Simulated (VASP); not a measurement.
# Rh (Im-3m) in VASP: further runs

The runs below take Rh through single point, relaxation of cell and atoms, with PBE.

Everything below comes from runs of VASP 6.6.1. Logs are shortened: lines on timing, memory, paths and dates and some standing lists are left out, and cuts for length are marked.

### 1 The cell of the first run

The structure is cubic, space group Im-3m (No. 229). Conventional cell: a = 3.071 Å, b = 3.071 Å, c = 3.071 Å, α = 90.00°, β = 90.00°, γ = 90.00°. Within 3.5 Å of Rh (site symmetry m-3m) lie 14 Rh at 2.66 to 3.07 Å.

This isn't the form of Rh at room conditions, which is fcc.

### 2 Single point, PBE

INCAR reads:

```
SYSTEM = Rh
ALGO = Normal ; EDIFF = 1E-6
ENCUT = 500 ; GGA = PE
GGA_COMPAT = .FALSE. ; ISIF = 2
ISMEAR = -1 ; LASPH = .TRUE.
LCHARG = .FALSE. ; LREAL = .FALSE.
LWAVE = .FALSE. ; NBANDS = 14
NELM = 120 ; PREC = Accurate
SIGMA = 0.08
```

KPOINTS reads:

```
k-points
0
G
  20 20 20
  0 0 0
```

POSCAR reads:

```
Rh
1.0
   -1.5355618458      1.5355618458      1.5355618458
    1.5355618458     -1.5355618458      1.5355618458
    1.5355618458      1.5355618458     -1.5355618458
Rh
1
Direct
    0.0000000000      0.0000000000      0.0000000000
```

Potentials or basis: VASP PAW PBE potentials, release 64 (Rh_pv).

The run is started by

```console
$ cat potpaw_PBE.64/Rh_pv/POTCAR > POTCAR
$ mpirun -np 1 vasp_std > vasp.out
```

OUTCAR:

```text
SYSTEM = Rh
   EDIFF = 1E-6
   ENCUT = 500
   GGA = PE
   ISIF = 2
   ISMEAR = -1
   LASPH = .TRUE.
   LREAL = .FALSE.
   NELM = 120
   PREC = Accurate

 ion  position               nearest neighbor table
   1  0.000  0.000  0.000-

  LATTYP: Found a body centered cubic cell.
 ALAT       =     3.0711236916

  Lattice vectors:

 A1 = (  -1.5355618458,   1.5355618458,   1.5355618458)
 A2 = (   1.5355618458,  -1.5355618458,   1.5355618458)
 A3 = (   1.5355618458,   1.5355618458,  -1.5355618458)

Analysis of symmetry for initial positions (statically):
=====================================================================
 Subroutine PRICEL returns:
 Original cell was already a primitive cell.

 Routine SETGRP: Setting up the symmetry group for a
 body centered cubic supercell.

 Subroutine GETGRP returns: Found 48 space group operations
 (whereof 48 operations were pure point group operations)
 out of a pool of 48 trial point group operations.

The static configuration has the point symmetry O_h .

Analysis of symmetry for dynamics (positions and initial velocities):
=====================================================================
 Subroutine PRICEL returns:
 Original cell was already a primitive cell.

 Routine SETGRP: Setting up the symmetry group for a
 body centered cubic supercell.

 Subroutine GETGRP returns: Found 48 space group operations
 (whereof 48 operations were pure point group operations)
 out of a pool of 48 trial point group operations.

The dynamic configuration has the point symmetry O_h .

 Subroutine INISYM returns: Found 48 space group operations
 (whereof 48 operations are pure point group operations),
 and found     1 'primitive' translations

----------------------------------------------------------------------------------------

                                     Primitive cell

  volume of cell :      14.4831

  direct lattice vectors                    reciprocal lattice vectors
    -1.535561846  1.535561846  1.535561846     0.000000000  0.325613717  0.325613717
     1.535561846 -1.535561846  1.535561846     0.325613717  0.000000000  0.325613717
     1.535561846  1.535561846 -1.535561846     0.325613717  0.325613717  0.000000000

  length of vectors
     2.659671135  2.659671135  2.659671135     0.460487334  0.460487334  0.460487334

  position of ions in fractional coordinates (direct lattice)
     0.000000000  0.000000000  0.000000000

  ion indices of the primitive-cell ions
   primitive index   ion index
[... 75 lines left out ...]
   EDIFFG = 0.1E-04   stopping-criterion for IOM
   NSW    =      0    number of steps for IOM
   IBRION =     -1    ionic relax: 0-MD 1-quasi-New 2-CG
   NFREE  =      0    steps in history (QN), initial steepest desc. (CG)
   ISIF   =      2    stress and relaxation
   ISYM   =      2    0-nonsym 1-usesym 2-fastsym
   POTIM  = 0.5000    time-step for ionic-motion
   TEBEG  =    0.0;   TEEND  =   0.0 temperature during run
   PSTRESS=    0.0 pullay stress
   NELECT =      15.0000    total number of electrons
   NUPDOWN=      -1.0000    fix difference up-down
   EMIN   =  10.00;   EMAX   =-10.00  energy-range for DOS
   EFERMI =   0.00;   METHOD = LEGACY
   ISMEAR =    -1;   SIGMA  =   0.08  broadening in eV -4-tet -1-fermi 0-gaus
   EFERMI_NEDOS =   21; number of points for ismear=-14 and -15
   IALGO  =     38    algorithm
   IMIX   =      4    mixing-type and parameters
     AMIX     =   0.40;   BMIX     =  1.00
     AMIX_MAG =   1.60;   BMIX_MAG =  1.00
  volume/ion in A,a.u.               =      14.48        97.74
  Fermi-wavevector in a.u.,A,eV,Ry     =   1.656347  3.130042 37.327376  2.743485
  Thomas-Fermi vector in A             =   2.744287
   LORBIT       =      0    0 simple, 1 ext, 2 COOP (PROOUT), +10 PAW based schemes
   GGA     = PE    functional components
   LHFCALC =     F    Hartree Fock is set to
   AEXX    =    0.0000 exact exchange contribution
   IVDW    =     0    specifies the selected vdW correction
   LEPSILON=     F    determine dielectric tensor
   LRPA    =     F    only Hartree local field effects (RPA)
 non-spin polarized calculation
  energy-cutoff  :      500.00
  volume of cell :       14.48
 maximum number of plane-waves:       378
   NGX =  9   NGY =  9   NGZ =  9

 number of electron      15.0000005 magnetization

 Free energy of the ion-electron system (eV)
  ---------------------------------------------------
  ext. energy  EPLUGINS =         0.00000000
  ---------------------------------------------------
  free energy    TOTEN  =        -6.93277599 eV

  energy without entropy =       -6.88353638  energy(sigma->0) =       -6.90815619

 E-fermi :  10.8217     XC(G=0): -13.6796

 val. band max:       10.8148096443   @ k =   0.2500   0.2500   0.0500
 cond. band min:      10.8269587224   @ k =   0.3000   0.2000   0.0500
 fundamental gap:      0.0121490781
 Fermi energy:        10.8216533276

 k-point     1 :       0.0000    0.0000    0.0000
  band No.  band energies     occupation
      1     -35.1580      2.00000
      2     -35.1580      2.00000
      3     -35.1580      2.00000
      4       3.4042      2.00000
      5       8.0718      2.00000
      6       8.0718      2.00000
      7       8.0718      2.00000
      8      10.3939      1.99052
      9      10.3939      1.99052
     10      29.2478      0.00000
     11      29.2478      0.00000
     12      29.2478      0.00000
     13      31.9565      0.00000
     14      38.8477      0.00000
[... 377 lines left out ...]
      1     -35.5792      2.00000
      2     -35.3021      2.00000
      3     -35.1798      2.00000
      4       5.7587      2.00000
      5       7.1414      2.00000
      6       8.2826      2.00000
      7       9.9529      1.99996
      8      10.6598      1.76645
      9      11.1947      0.01869
     10      25.1443      0.00000
     11      27.1064      0.00000
     12      30.9406      0.00000
     13      31.9607      0.00000
     14      33.0017      0.00000

 [... further k-points ...]
[... 5 lines left out ...]
  --------------------------------------------------------------------------------------
  -------------------------------------------------------------------------------------
  Total        0.0071930      0.0071930      0.0071930      0.0000000      0.0000000     -0.0000000
  in kB        0.7957202      0.7957202      0.7957202      0.0000000      0.0000000     -0.0000000
  external PRESSURE =       0.7957202 kB  Pullay stress =       0.0000000 kB

 VOLUME and BASIS-vectors are now :
 -----------------------------------------------------------------------------
  energy-cutoff  :      500.00
  volume of cell :       14.48
      direct lattice vectors                 reciprocal lattice vectors
    -1.535561846  1.535561846  1.535561846     0.000000000  0.325613717  0.325613717
     1.535561846 -1.535561846  1.535561846     0.325613717  0.000000000  0.325613717
     1.535561846  1.535561846 -1.535561846     0.325613717  0.325613717  0.000000000

 POSITION                                       TOTAL-FORCE (eV/Angst)
 -----------------------------------------------------------------------------------
      0.00000      0.00000      0.00000         0.000000      0.000000      0.000000
 -----------------------------------------------------------------------------------
    total drift:                                0.000000      0.000000      0.000000

  FREE ENERGIE OF THE ION-ELECTRON SYSTEM (eV)
  ---------------------------------------------------
  free  energy   TOTEN  =        -6.9327759929 eV

  energy  without entropy=       -6.8835363826  energy(sigma->0) =       -6.90815619
```

OSZICAR:

```text
N       E                     dE             d eps       ncg     rms          rms(c)
DAV:   1     0.118182698917E+03    0.11818E+03   -0.85830E+03  7190   0.110E+03
DAV:   2    -0.579902119394E+01   -0.12398E+03   -0.11848E+03  7840   0.333E+02
DAV:   3    -0.733914841912E+01   -0.15401E+01   -0.15362E+01  8788   0.410E+01
DAV:   4    -0.734527124151E+01   -0.61228E-02   -0.61223E-02  8362   0.266E+00
DAV:   5    -0.734532879721E+01   -0.57556E-04   -0.57554E-04  8724   0.227E-01    0.923E+00
DAV:   6    -0.694709691660E+01    0.39823E+00   -0.74248E-01  7756   0.113E+01    0.351E+00
DAV:   7    -0.693544208904E+01    0.11655E-01   -0.14255E-02  8812   0.129E+00    0.174E+00
DAV:   8    -0.693284685774E+01    0.25952E-02   -0.29020E-03  7504   0.703E-01    0.137E-01
DAV:   9    -0.693277482092E+01    0.72037E-04   -0.76250E-05  8530   0.120E-01    0.117E-02
DAV:  10    -0.693277596173E+01   -0.11408E-05   -0.26686E-06  8136   0.194E-02    0.152E-03
DAV:  11    -0.693277599294E+01   -0.31210E-07   -0.10912E-07  4070   0.426E-03
   1 F= -.69327760E+01 E0= -.69081562E+01  d E =-.492396E-01
```

stdout:

```text
POSCAR found type information on POSCAR Rh
 POSCAR found :  1 types and       1 ions
 scaLAPACK will be used
 LDA part: xc-table for (Slater+PW92), standard interpolation
 POSCAR, INCAR and KPOINTS ok, starting setup
 FFT: planning ... GRIDC
 FFT: planning ... GRID_SOFT
 FFT: planning ... GRID
 WAVECAR not read
 entering main loop
```

It took 54 s on 1 thread of Intel Xeon 8481C, shared host; peak memory 0.16 GiB.

Results:

```
Free energy            : -6.9328 eV
Pressure               : 0.1 GPa
Band gap on the k mesh : zero (an odd number of electrons rules out a gap without spin polarisation)
```

### 3 Relaxation of cell and atoms, PBE

This run uses another cell than the first one, of 14.05 Å³/atom.

INCAR reads:

```
ALGO = Normal
EDIFF = 1E-7
EDIFFG = -0.005
ENCUT = 500
GGA = PE
GGA_COMPAT = False
IBRION = 2
ISIF = 3
ISMEAR = -1
LASPH = True
LCHARG = False
LREAL = False
LWAVE = False
NELM = 120
NELMIN = 4
NSW = 60
PREC = Accurate
SIGMA = 0.08
```

KPOINTS reads:

```
k-points
0
Gamma
  20 20 20
```

POSCAR reads:

```
Rh
1.0
   -1.5200998318      1.5200998318      1.5200998318
    1.5200998318     -1.5200998318      1.5200998318
    1.5200998318      1.5200998318     -1.5200998318
Rh
1
Direct
    0.0000000000      0.0000000000      0.0000000000
```

Potentials or basis: VASP PAW PBE potentials, release 64 (Rh_pv).

The run is started by

```console
$ cat potpaw_PBE.64/Rh_pv/POTCAR > POTCAR
$ mpirun -np 1 vasp_std > vasp.out
```

OUTCAR:

```text
EDIFF = 1E-7
   EDIFFG = -0.005
   ENCUT = 500
   GGA = PE
   IBRION = 2
   ISIF = 3
   ISMEAR = -1
   LASPH = True
   LREAL = False
   NELM = 120
   NELMIN = 4
   NSW = 60
   PREC = Accurate

 ion  position               nearest neighbor table
   1  0.000  0.000  0.000-

  LATTYP: Found a body centered cubic cell.
 ALAT       =     3.0401996636

  Lattice vectors:

 A1 = (  -1.5200998318,   1.5200998318,   1.5200998318)
 A2 = (   1.5200998318,  -1.5200998318,   1.5200998318)
 A3 = (   1.5200998318,   1.5200998318,  -1.5200998318)

Analysis of symmetry for initial positions (statically):
=====================================================================
 Subroutine PRICEL returns:
 Original cell was already a primitive cell.

 Routine SETGRP: Setting up the symmetry group for a
 body centered cubic supercell.

 Subroutine GETGRP returns: Found 48 space group operations
 (whereof 48 operations were pure point group operations)
 out of a pool of 48 trial point group operations.

The static configuration has the point symmetry O_h .

Analysis of symmetry for dynamics (positions and initial velocities):
=====================================================================
 Subroutine PRICEL returns:
 Original cell was already a primitive cell.

 Routine SETGRP: Setting up the symmetry group for a
 body centered cubic supercell.

[... 158 lines left out ...]
  Total        0.6765224      0.6765224      0.6765224      0.0000000     -0.0000000      0.0000000
  in kB       77.1465409     77.1465409     77.1465409      0.0000000     -0.0000000      0.0000000
  external PRESSURE =      77.1465409 kB  Pullay stress =       0.0000000 kB
[... 22 lines left out ...]
--------------------------------------- Ionic step        2  -------------------------------------------

 number of electron      14.9999997 magnetization

 E-fermi :   9.7345     XC(G=0): -13.2654

 val. band max:        9.7319827850   @ k =   0.3000   0.2000   0.0500
 cond. band min:       9.7451161569   @ k =  -0.3500   0.3500   0.3000
 fundamental gap:      0.0131333719
 Fermi energy:         9.7344731231

 k-point     1 :       0.0000    0.0000    0.0000
  band No.  band energies     occupation
      1     -36.1612      2.00000
      2     -36.1612      2.00000
      3     -36.1611      2.00000
      4       2.7647      2.00000
      5       7.2462      2.00000
      6       7.2462      2.00000
      7       7.2462      2.00000
      8       9.3561      1.98249
      9       9.3561      1.98249
     10      28.0269      0.00000
     11      28.0269      0.00000
[... 391 lines left out ...]
--------------------------------------- Ionic step        4  -------------------------------------------

 number of electron      15.0000005 magnetization

 Free energy of the ion-electron system (eV)
  ---------------------------------------------------
  ext. energy  EPLUGINS =         0.00000000
  ---------------------------------------------------
  free energy    TOTEN  =        -6.93264594 eV

  energy without entropy =       -6.88338012  energy(sigma->0) =       -6.90801303

 E-fermi :  10.8150     XC(G=0): -13.6772

 val. band max:       10.8081053610   @ k =   0.2500   0.2500   0.0500
 cond. band min:      10.8202459344   @ k =   0.3000   0.2000   0.0500
 fundamental gap:      0.0121405735
 Fermi energy:        10.8149865636

 k-point     1 :       0.0000    0.0000    0.0000
  band No.  band energies     occupation
      1     -35.1642      2.00000
      2     -35.1642      2.00000
      3     -35.1642      2.00000
      4       3.4002      2.00000
      5       8.0667      2.00000
      6       8.0667      2.00000
      7       8.0667      2.00000
      8      10.3876      1.99048
      9      10.3876      1.99048
     10      29.2404      0.00000
     11      29.2404      0.00000
[... 350 lines left out ...]
  FREE ENERGIE OF THE ION-ELECTRON SYSTEM (eV)
  ---------------------------------------------------
  free  energy   TOTEN  =        -6.9326459382 eV

  energy  without entropy=       -6.8833801169  energy(sigma->0) =       -6.90801303

 reached required accuracy - stopping structural energy minimisation
```

Run time: 90 s. Hardware: 1 thread of Intel Xeon 8481C, shared host; peak memory 0.16 GiB.

Results:

| Property | Result |
| --- | --- |
| Free energy | -6.9326 eV |
| Relaxed volume | 14.49 Å³/atom |
| Relaxed cell | a = 2.660 Å, b = 2.660 Å, c = 2.660 Å, α = 109.47°, β = 109.47°, γ = 109.47° |
| Space group after relaxing (to 0.1 Å) | Im-3m (No. 229) |
| Energy gained by relaxing | 10.2 meV/atom |
| Ionic steps | 4 |
| Pressure after relaxing | 0.0 GPa |
| Band gap on the k mesh | zero (an odd number of electrons rules out a gap without spin polarisation) |

Step by step:
| step | energy change (eV) | largest force (eV/Å) | pressure (GPa) | volume (Å³) |
| --- | --- | --- | --- | --- |
| 1 | 0.0000 | 0.0000 | 7.71 | 14.05 |
| 2 | 0.0321 | 0.0000 | -12.89 | 15.47 |
| 3 | -0.0102 | 0.0000 | -0.15 | 14.50 |
| 4 | -0.0102 | 0.0000 | -0.01 | 14.49 |

Final structure:
```cif
data_structure
_symmetry_space_group_name_H-M 'P 1'
_symmetry_Int_Tables_number 1
_cell_length_a 2.6600
_cell_length_b 2.6600
_cell_length_c 2.6600
_cell_angle_alpha 109.471
_cell_angle_beta 109.471
_cell_angle_gamma 109.471
_cell_volume 14.49
loop_
_atom_site_label
_atom_site_type_symbol
_atom_site_fract_x
_atom_site_fract_y
_atom_site_fract_z
_atom_site_occupancy
Rh1 Rh 0.00000 0.00000 0.00000 1
```
